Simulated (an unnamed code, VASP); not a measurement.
# Ge: VASP beside the unnamed code

```
CELL_PARAMETERS angstrom
4.03465 0.00000 0.00000
-2.01733 3.49411 0.00000
0.00000 0.00000 6.58436
ATOMIC_POSITIONS crystal
Ge 0.33333 0.66667 0.99922
Ge 0.66667 0.33333 0.49922
Ge 0.33333 0.66667 0.37478
Ge 0.66667 0.33333 0.87478
```

Change from the starting cell: strained cell.

Alike in both runs: functional r2SCAN; k mesh 9 × 9 × 6; occupations gaussian, width 0.01 eV; no spin polarisation.

The unnamed code relaxed the structure, and its values are those at the end. VASP's run is a single point on that final structure, the one shown.

```csv
,VASP,unnamed code
version,VASP 6.6.1,unnamed code
potentials or method,"VASP PAW PBE potentials, release 64 (Ge_d)","scalar-relativistic, plane waves, PAW"
plane-wave cutoff (eV),550,500
valence electrons in the cell,56,56
```

```tsv
	VASP	unnamed code	unnamed code less VASP
gap on the k mesh at the Fermi level (eV)	none	none	-
pressure (GPa)	-1.0	-1.2	-0.14
```

VASP's potentials were made for PBE, not for r2SCAN. A gap of «none» marks a metal or a gap that the smearing closes. The functional is the same, so the differences come from potentials, cutoffs and numerics. The unnamed code's warnings: stress scf threshold loose.

Run times:

|  | VASP | unnamed code |
| --- | --- | --- |
| wall time | not given | 17 s |
| run on | 1 core | 4 threads |
| processor | virtual AMD Turin | Arm Neoverse V2 |
| launch command | `mpirun -np 1 vasp_std > vasp.out` | `dft run input.yaml --threads 4 --pin off --max-ram 10240MiB --backend cpu --events-out ev --progress --plain --runs-dir out` |

Each run was timed once on a shared host, so it is rough. The unnamed code's time covers its whole relaxation, of 3 steps. The unnamed code was a development build. These times show the scale of the cost.
